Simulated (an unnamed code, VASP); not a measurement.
## Two plane-wave programs on Ir

```
CELL_PARAMETERS angstrom
0.00000 1.89686 1.89686
1.89686 0.00000 1.89686
1.89686 1.89686 0.00000
ATOMIC_POSITIONS crystal
Ir 0.00000 0.00000 0.00000
```

Alike in both runs: task single point; functional r2SCAN; k mesh 23 × 23 × 23; occupations fermi-dirac, width 0.1 eV; no spin polarisation.

```csv
,VASP,unnamed code
version,VASP 6.6.1,unnamed code
potentials or method,"VASP PAW PBE potentials, release 64 (Ir_sv_GW)","plane waves (500 eV) with PAW, scalar-relativistic"
plane-wave cutoff (eV),620,500
valence electrons in the cell,17,17
```

|  | VASP | unnamed code | unnamed code less VASP |
| --- | --- | --- | --- |
| pressure (GPa) | 15.8 | 16.7 | +0.97 |

VASP's potentials were made for PBE, not for r2SCAN.

Spin-orbit coupling is off throughout.
